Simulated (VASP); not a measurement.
# AlSi16H7Cl3: single point with LDA

AlSi16H7Cl3, a slab with vacuum:

```
CELL_PARAMETERS angstrom
7.67918 0.00000 0.00000
3.83959 6.65036 0.00000
0.00000 0.00000 17.86876
ATOMIC_POSITIONS crystal
H 0.16667 0.16667 0.05596
H 0.66667 0.16667 0.05596
H 0.16667 0.66667 0.05596
H 0.66667 0.66667 0.05596
H 0.49064 0.97366 0.43502
H 0.02431 0.50681 0.43882
H 0.47149 0.54343 0.43205
Si 0.16667 0.16667 0.13991
Si 0.66667 0.16667 0.13991
Si 0.16667 0.66667 0.13991
Si 0.66667 0.66667 0.13991
Si 0.83188 0.33403 0.18513
Si 0.33461 0.33242 0.18075
Si 0.83339 0.83405 0.18097
Si 0.33363 0.83374 0.17551
Si 0.82794 0.34020 0.32004
Si 0.33445 0.33070 0.31095
Si 0.83550 0.82938 0.31158
Si 0.33517 0.84045 0.30316
Si 0.00952 0.99624 0.34227
Si 0.50179 0.99687 0.35245
Si 0.00767 0.50097 0.35551
Si 0.48337 0.51803 0.34702
Al 0.74286 0.30532 0.46336
Cl 0.05214 0.99259 0.46339
Cl 0.77624 0.50765 0.53268
Cl 0.56404 0.20282 0.51496
```

* Program: VASP 6.6.1
* Task: single point
* Functional: LDA
* Potentials or basis: VASP PAW LDA potentials, release 64 (H, Si, Al, Cl)
* Cutoff: 400 eV
* k mesh: 2 × 2 × 1
* Occupations: gaussian, width 0.05 eV
* Spin: collinear spin
* Starting moments: [0.0, 0.0, 0.0, 0.0, 0.0, 0.0, 0.0, 0.0, 0.0, 0.0, 0.0, 0.0, 0.0, 0.0, 0.0, 0.0, 0.0, 0.0, 0.0, 0.22, 0.0, 0.0, 0.0, 0.0, 0.0, 0.0, 0.0] μB

```
Largest force                                         : 0.217 eV/Å
Net moment                                            : 0.00 μB per cell
Valence electrons inside the program's atomic spheres : H 0.55, 0.56 (each value once); Si 1.74, 1.73, 1.70, 1.76, 1.71, 1.77, 1.68 (each value once); Al 0.75; Cl 5.10, 5.13 (each value once)
```

Forces on the atoms (eV/Å):
```
H   -0.093  0.134 -0.087
H    0.068  0.016 -0.067
H   -0.070 -0.045 -0.103
H    0.085 -0.105 -0.091
H   -0.002  0.001  0.016
H    0.003 -0.001  0.014
H   -0.003  0.003  0.016
Si  -0.081  0.149  0.136
Si   0.100  0.049  0.183
Si  -0.116 -0.099 -0.059
Si   0.101 -0.101  0.043
Si   0.001  0.000  0.005
Si   0.001  0.000  0.003
Si   0.000  0.000  0.002
Si   0.002  0.000  0.005
Si   0.004  0.001 -0.005
Si   0.000  0.001 -0.003
Si   0.000 -0.001 -0.001
Si   0.001 -0.002 -0.002
Si   0.001  0.004  0.021
Si   0.003 -0.001 -0.009
Si  -0.003 -0.001 -0.008
Si   0.002 -0.003 -0.007
Al  -0.010  0.003  0.001
Cl   0.005 -0.007 -0.011
Cl   0.004  0.002  0.004
Cl  -0.003  0.002  0.003
```

Levels at points of the mesh, in eV from the Fermi level:
Spin up:
| k point | band 43 | band 44 | band 45 | band 46 | band 47 | band 48 | band 49 | band 50 | band 51 | band 52 |
| --- | --- | --- | --- | --- | --- | --- | --- | --- | --- | --- |
| (0.00, 0.00, 0.00) | -2.35 | -1.78 | -1.73 | -1.12 | -1.07 | -0.52 | 0.10 | 0.19 | 0.54 | 0.86 |
| (0.50, 0.00, 0.00) | -2.67 | -2.54 | -2.44 | -1.85 | -1.81 | 0.34 | 0.64 | 0.90 | 1.28 | 1.59 |
| (0.50, 0.50, 0.00) | -2.65 | -2.55 | -2.35 | -1.92 | -1.79 | -0.10 | 0.75 | 0.98 | 1.53 | 1.64 |
| (0.00, 0.50, 0.00) | -2.66 | -2.60 | -2.40 | -1.87 | -1.81 | 0.44 | 0.62 | 0.74 | 1.42 | 1.53 |
Spin down:
```
           k point  band 45  band 46  band 47  band 48  band 49  band 50
(0.00, 0.00, 0.00)    -1.73    -1.12    -1.07    -0.52     0.10     0.19
(0.50, 0.00, 0.00)    -2.44    -1.85    -1.81     0.34     0.64     0.90
(0.50, 0.50, 0.00)    -2.35    -1.92    -1.79    -0.10     0.75     0.98
(0.00, 0.50, 0.00)    -2.40    -1.87    -1.81     0.44     0.62     0.74
```

It took 34 min on 1 thread of Intel Xeon 8259CL (shared host), peak memory 0.69 GiB.

Caveat: the k points lie up to 0.47 Å⁻¹ apart.
